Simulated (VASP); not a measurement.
# Yb in VASP: further runs

The runs below take Yb through single point, with PBEsol.

All numbers are computed with VASP 6.6.1; they aren't measurements. Logs are shortened: lines on timing, memory, paths and dates and some standing lists are left out, and cuts for length are marked.

## (1) The cell of the first run

The structure is cubic, space group Fm-3m (No. 225). The conventional cell has a = 5.449 Å, b = 5.449 Å, c = 5.449 Å, α = 90.00°, β = 90.00°, γ = 90.00°. Yb (site symmetry m-3m) has 12 Yb at 3.85 Å within 5.1 Å.

## (2) Single point, PBEsol

The input, INCAR:

```
SYSTEM = Yb
  PREC = Accurate
  ENCUT = 520
  EDIFF = 1E-7
  ISMEAR = -1
  SIGMA = 0.03
  LREAL = .FALSE.
  LASPH = .TRUE.
  NELM = 60
  ALGO = Normal
  ISIF = 2
  LWAVE = .FALSE.
  LCHARG = .TRUE.
  GGA = PS
  LELF = .TRUE.
  LVHAR = .TRUE.
  NBANDS = 18
```

The input, KPOINTS:

```
Automatic mesh
0
G
  12 12 12
  0 0 0
```

The input, POSCAR:

```
Yb
1.0
    0.0000000000      2.7246250000      2.7246250000
    2.7246250000      0.0000000000      2.7246250000
    2.7246250000      2.7246250000      0.0000000000
Yb
1
Direct
    0.0000000000      0.0000000000      0.0000000000
```

Potentials or basis: VASP PAW PBE potentials, release 64 (Yb).

Launch:

```
$ cat potpaw_PBE.64/Yb/POTCAR > POTCAR
$ mpirun -np 1 vasp_std > vasp.out
```

OUTCAR:

```text
SYSTEM = Yb
   PREC = Accurate
   ENCUT = 520
   EDIFF = 1E-7
   ISMEAR = -1
   LREAL = .FALSE.
   LASPH = .TRUE.
   NELM = 60
   ISIF = 2
   GGA = PS

 ion  position               nearest neighbor table
   1  0.000  0.000  0.000-

  LATTYP: Found a face centered cubic cell.
 ALAT       =     5.4492500000

  Lattice vectors:

 A1 = (   0.0000000000,   2.7246250000,   2.7246250000)
 A2 = (   2.7246250000,   0.0000000000,   2.7246250000)
 A3 = (   2.7246250000,   2.7246250000,   0.0000000000)

Analysis of symmetry for initial positions (statically):
=====================================================================
 Subroutine PRICEL returns:
 Original cell was already a primitive cell.

 Routine SETGRP: Setting up the symmetry group for a
 face centered cubic supercell.

 Subroutine GETGRP returns: Found 48 space group operations
 (whereof 48 operations were pure point group operations)
 out of a pool of 48 trial point group operations.

The static configuration has the point symmetry O_h .

Analysis of symmetry for dynamics (positions and initial velocities):
=====================================================================
 Subroutine PRICEL returns:
 Original cell was already a primitive cell.

 Routine SETGRP: Setting up the symmetry group for a
 face centered cubic supercell.

 Subroutine GETGRP returns: Found 48 space group operations
 (whereof 48 operations were pure point group operations)
 out of a pool of 48 trial point group operations.

The dynamic configuration has the point symmetry O_h .

 Subroutine INISYM returns: Found 48 space group operations
 (whereof 48 operations are pure point group operations),
 and found     1 'primitive' translations

----------------------------------------------------------------------------------------

                                     Primitive cell

  volume of cell :      40.4530

  direct lattice vectors                    reciprocal lattice vectors
     0.000000000  2.724625000  2.724625000    -0.183511492  0.183511492  0.183511492
     2.724625000  0.000000000  2.724625000     0.183511492 -0.183511492  0.183511492
     2.724625000  2.724625000  0.000000000     0.183511492  0.183511492 -0.183511492

  length of vectors
     3.853201627  3.853201627  3.853201627     0.317851229  0.317851229  0.317851229

[... 71 lines left out ...]
   ICHARG =      2    charge: 1-file 2-atom 10-const
   ISPIN  =      1    spin polarized calculation?
   LNONCOLLINEAR =      F non collinear calculations
   LSORBIT =      F    spin-orbit coupling
   LASPH  =      T    aspherical Exc in radial PAW
   ENCUT  =  520.0 eV  38.22 Ry    6.18 a.u.   7.16  7.16  7.16*2*pi/ulx,y,z
   NELM   =     60;   NELMIN=  2; NELMDL= -5     # of ELM steps
   EDIFF  = 0.1E-06   stopping-criterion for ELM
   LREAL  =      F    real-space projection
   EDIFFG = 0.1E-05   stopping-criterion for IOM
   NSW    =      0    number of steps for IOM
   IBRION =     -1    ionic relax: 0-MD 1-quasi-New 2-CG
   NFREE  =      0    steps in history (QN), initial steepest desc. (CG)
   ISIF   =      2    stress and relaxation
   ISYM   =      2    0-nonsym 1-usesym 2-fastsym
   POTIM  = 0.5000    time-step for ionic-motion
   TEBEG  =    0.0;   TEEND  =   0.0 temperature during run
   PSTRESS=    0.0 pullay stress
   NELECT =      24.0000    total number of electrons
   NUPDOWN=      -1.0000    fix difference up-down
   EMIN   =  10.00;   EMAX   =-10.00  energy-range for DOS
   EFERMI =   0.00;   METHOD = LEGACY
   ISMEAR =    -1;   SIGMA  =   0.03  broadening in eV -4-tet -1-fermi 0-gaus
   EFERMI_NEDOS =   21; number of points for ismear=-14 and -15
   IALGO  =     38    algorithm
   IMIX   =      4    mixing-type and parameters
     AMIX     =   0.40;   BMIX     =  1.00
     AMIX_MAG =   1.60;   BMIX_MAG =  1.00
  volume/ion in A,a.u.               =      40.45       272.99
  Fermi-wavevector in a.u.,A,eV,Ry     =   1.375610  2.599525 25.746326  1.892302
  Thomas-Fermi vector in A             =   2.500930
   LORBIT       =      0    0 simple, 1 ext, 2 COOP (PROOUT), +10 PAW based schemes
   GGA     = PS    functional components
   LHFCALC =     F    Hartree Fock is set to
   AEXX    =    0.0000 exact exchange contribution
   IVDW    =     0    specifies the selected vdW correction
   LEPSILON=     F    determine dielectric tensor
   LRPA    =     F    only Hartree local field effects (RPA)
 non-spin polarized calculation
  energy-cutoff  :      520.00
  volume of cell :       40.45
 maximum number of plane-waves:      1113
 NGX is ok and might be reduce to    30

 number of electron      23.9999987 magnetization

 Free energy of the ion-electron system (eV)
  ---------------------------------------------------
  ext. energy  EPLUGINS =         0.00000000
  ---------------------------------------------------
  free energy    TOTEN  =        -3.82082309 eV

  energy without entropy =       -3.81735225  energy(sigma->0) =       -3.81908767

 E-fermi :   1.1094     XC(G=0):  -9.0493

 val. band max:        1.0647864926   @ k =  -0.3333   0.4167   0.1667
 cond. band min:       1.1293224361   @ k =  -0.4167   0.2500   0.0000
 fundamental gap:      0.0645359435
 Fermi energy:         1.1094382506

 k-point     1 :       0.0000    0.0000    0.0000
  band No.  band energies     occupation
      1     -50.7037      2.00000
      2     -22.9492      2.00000
      3     -22.9492      2.00000
      4     -22.9492      2.00000
      5      -3.8097      2.00000
      6       0.6950      2.00000
[... 481 lines left out ...]
      5      -0.1904      2.00000
      6       0.7216      2.00000
[... 10 lines left out ...]
     17       6.7753      0.00000
     18       7.7491      0.00000

 [... further k-points ...]

------------------------ aborting loop because EDIFF is reached ----------------------------------------

  FORCE on cell =-STRESS in cart. coord.  units (eV):
  Direction    XX          YY          ZZ          XY          YZ          ZX
  --------------------------------------------------------------------------------------
  -------------------------------------------------------------------------------------
  Total       -0.8501611     -0.8501611     -0.8501611      0.0000000      0.0000000      0.0000000
  in kB      -33.6714351    -33.6714351    -33.6714351      0.0000000      0.0000000      0.0000000
  external PRESSURE =     -33.6714351 kB  Pullay stress =       0.0000000 kB

 VOLUME and BASIS-vectors are now :
 -----------------------------------------------------------------------------
  energy-cutoff  :      520.00
  volume of cell :       40.45
      direct lattice vectors                 reciprocal lattice vectors
     0.000000000  2.724625000  2.724625000    -0.183511492  0.183511492  0.183511492
     2.724625000  0.000000000  2.724625000     0.183511492 -0.183511492  0.183511492
     2.724625000  2.724625000  0.000000000     0.183511492  0.183511492 -0.183511492

 POSITION                                       TOTAL-FORCE (eV/Angst)
 -----------------------------------------------------------------------------------
      0.00000      0.00000      0.00000        -0.000000      0.000000      0.000000
 -----------------------------------------------------------------------------------
    total drift:                               -0.000000     -0.000000     -0.000000

  FREE ENERGIE OF THE ION-ELECTRON SYSTEM (eV)
  ---------------------------------------------------
  free  energy   TOTEN  =        -3.8208230913 eV

  energy  without entropy=       -3.8173522502  energy(sigma->0) =       -3.81908767
```

stdout:

```text
POSCAR found type information on POSCAR Yb
 POSCAR found :  1 types and       1 ions
 scaLAPACK will be used
 -----------------------------------------------------------------------------
|                                                                             |
|                                                                             |
|     You enforced a specific xc type in the INCAR file but a different       |
|     I HOPE YOU KNOW WHAT YOU ARE DOING!                                     |
|                                                                             |
 -----------------------------------------------------------------------------

 LDA part: xc-table for (Slater+PW92), standard interpolation
 POSCAR, INCAR and KPOINTS ok, starting setup
 FFT: planning ... GRIDC
 FFT: planning ... GRID_SOFT
 FFT: planning ... GRID
 WAVECAR not read
 entering main loop
```

It took 6.3 min on 1 thread of Oxide Virtual Turin-like, shared host; peak memory 0.18 GiB.

What came out:

```
Free energy            : -3.8208 eV
Pressure               : -3.4 GPa
Band gap on the k mesh : zero (bands 12 and 13 overlap by 0.05 eV)
```

Levels at points of the mesh, in eV from the Fermi level:
```
           k point  band 8  band 9  band 10  band 11  band 12  band 13  band 14  band 15  band 16  band 17
(0.00, 0.00, 0.00)   -0.33   -0.33    -0.25    -0.25    -0.25     2.72     2.72     2.72     4.60     4.60
(0.50, 0.00, 0.00)   -0.34   -0.34    -0.27    -0.27    -0.25     0.17     2.53     2.53     5.97     5.97
(0.50, 0.50, 0.00)   -0.33   -0.33    -0.29    -0.28    -0.28     0.24     1.35     5.98     6.38     6.41
```

Caveat: the cell stands under tension; the PAW data sets were made with another functional, which shifts forces and pressure a little; spin-orbit coupling is left out, which moves the levels of the heavy elements.

## (3) Single point, PBEsol (x and y stretched by +3 %, z held)

The input, INCAR:

```
PREC     = Accurate       # precision mode
ENCUT    = 520            # plane-wave cutoff, eV
EDIFF    = 1E-7           # SCF threshold, eV
ISMEAR   = -1             # smearing method
SIGMA    = 0.03           # smearing width, eV
LREAL    = F              # projectors in reciprocal space
LASPH    = T              # aspherical terms in the spheres
NELM     = 80             # most SCF steps
ALGO     = Normal         # electronic algorithm
ISIF     = 2              # what is computed and relaxed
LWAVE    = F              # write WAVECAR
LCHARG   = T              # write CHGCAR
GGA      = PS             # functional
LELF     = T              # ELF
LVHAR    = T            
NBANDS   = 18             # bands
```

The input, KPOINTS:

```
Automatic mesh
0
Gamma
  12 12 12
```

The input, POSCAR:

```
Yb
1.0
    0.0000000000      2.8063637500      2.7246250000
    2.8063637500      0.0000000000      2.7246250000
    2.8063637500      2.8063637500      0.0000000000
Yb
1
Direct
    0.0000000000      0.0000000000      0.0000000000
```

Potentials or basis: VASP PAW PBE potentials, release 64 (Yb).

Launch:

```
$ cat potpaw_PBE.64/Yb/POTCAR > POTCAR
$ mpirun -np 1 vasp_std > vasp.out
```

OUTCAR:

```text
PREC = Accurate
   ENCUT = 520
   EDIFF = 1E-7
   ISMEAR = -1
   LREAL = F
   LASPH = T
   NELM = 80
   ISIF = 2
   GGA = PS

 ion  position               nearest neighbor table
   1  0.000  0.000  0.000-

  LATTYP: Found a body centered tetragonal cell.
 ALAT       =     3.9687976762
 C/A-ratio  =     1.3730228761

  Lattice vectors:

 A1 = (   0.0000000000,  -2.8063637500,  -2.7246250000)
 A2 = (   0.0000000000,   2.8063637500,  -2.7246250000)
[... 682 lines left out ...]
     17       6.3215      0.00000
     18       7.2899      0.00000

 [... further k-points ...]

------------------------ aborting loop because EDIFF is reached ----------------------------------------

  FORCE on cell =-STRESS in cart. coord.  units (eV):
  Direction    XX          YY          ZZ          XY          YZ          ZX
  --------------------------------------------------------------------------------------
  -------------------------------------------------------------------------------------
  Total       -1.0955635     -1.0955635     -1.0628648      0.0000000      0.0000000     -0.0000000
  in kB      -40.9000160    -40.9000160    -39.6792966      0.0000000      0.0000000     -0.0000000
  external PRESSURE =     -40.4931095 kB  Pullay stress =       0.0000000 kB

 VOLUME and BASIS-vectors are now :
 -----------------------------------------------------------------------------
  energy-cutoff  :      520.00
  volume of cell :       42.92
      direct lattice vectors                 reciprocal lattice vectors
     0.000000000  2.806363750  2.724625000    -0.178166497  0.178166497  0.183511492
     2.806363750  0.000000000  2.724625000     0.178166497 -0.178166497  0.183511492
     2.806363750  2.806363750  0.000000000     0.178166497  0.178166497 -0.183511492

 POSITION                                       TOTAL-FORCE (eV/Angst)
 -----------------------------------------------------------------------------------
      0.00000      0.00000      0.00000        -0.000000      0.000000      0.000000
 -----------------------------------------------------------------------------------
    total drift:                               -0.000000     -0.000000     -0.000000

  FREE ENERGIE OF THE ION-ELECTRON SYSTEM (eV)
  ---------------------------------------------------
  free  energy   TOTEN  =        -3.7646976442 eV

  energy  without entropy=       -3.7603987754  energy(sigma->0) =       -3.76254821
```

OSZICAR:

```text
N       E                     dE             d eps       ncg     rms          rms(c)
DAV:   1     0.123845428963E+03    0.12385E+03   -0.87116E+03  7478   0.889E+03
DAV:   2     0.133514793889E+02   -0.11049E+03   -0.10690E+03  7432   0.537E+02
DAV:   3    -0.162039634570E+01   -0.14972E+02   -0.14844E+02  8896   0.119E+02
DAV:   4    -0.389557326225E+01   -0.22752E+01   -0.22672E+01 11498   0.358E+01
[... 29 lines left out ...]
DAV:  34    -0.376469915248E+01    0.26249E-05   -0.20408E-06 10298   0.124E-01    0.261E-02
DAV:  35    -0.376469861774E+01    0.53474E-06   -0.18005E-07  5228   0.380E-02    0.137E-02
DAV:  36    -0.376469807907E+01    0.53867E-06   -0.28541E-07  5214   0.634E-02    0.969E-03
DAV:  37    -0.376469773314E+01    0.34592E-06   -0.36280E-07  4438   0.697E-02    0.828E-03
DAV:  38    -0.376469764419E+01    0.88949E-07   -0.36517E-07  5200   0.469E-02
   1 F= -.37646976E+01 E0= -.37625482E+01  d E =-.429887E-02
```

It took 7 min on 1 thread of Oxide Virtual Turin-like, shared host; peak memory 0.25 GiB.

Results:

* Free energy: -3.7647 eV
* Pressure: -4.0 GPa
* Band gap on the k mesh: zero (bands 12 and 13 overlap by 0.12 eV)

Stress tensor (GPa, compression positive):
```
-4.09  0.00  0.00
 0.00 -4.09  0.00
 0.00  0.00 -3.97
```

Levels at points of the mesh, in eV from the Fermi level:
| k point | band 8 | band 9 | band 10 | band 11 | band 12 | band 13 | band 14 | band 15 | band 16 | band 17 |
| --- | --- | --- | --- | --- | --- | --- | --- | --- | --- | --- |
| (0.00, 0.00, 0.00) | -0.32 | -0.31 | -0.25 | -0.25 | -0.25 | 2.61 | 2.61 | 2.80 | 4.29 | 4.58 |
| (0.50, 0.00, 0.00) | -0.33 | -0.32 | -0.26 | -0.26 | -0.25 | 0.10 | 2.38 | 2.62 | 5.64 | 5.79 |
| (0.50, 0.50, 0.00) | -0.32 | -0.32 | -0.28 | -0.27 | -0.27 | 0.28 | 1.40 | 5.72 | 6.00 | 6.09 |
| (0.50, 0.00, 0.50) | -0.32 | -0.31 | -0.29 | -0.27 | -0.27 | 0.36 | 1.11 | 5.63 | 5.98 | 6.01 |

Caveat: the cell differs from its parent crystal (x and y stretched by +3 %, z held); the cell stands under tension; the PAW data sets were made with another functional, which shifts forces and pressure a little; spin-orbit coupling is left out, which moves the levels of the heavy elements. Spin polarisation is off, so any magnetic state and its effect on volume and gap are missing.

The gap in the log of VASP goes by the Fermi energy; the results here count the filled bands.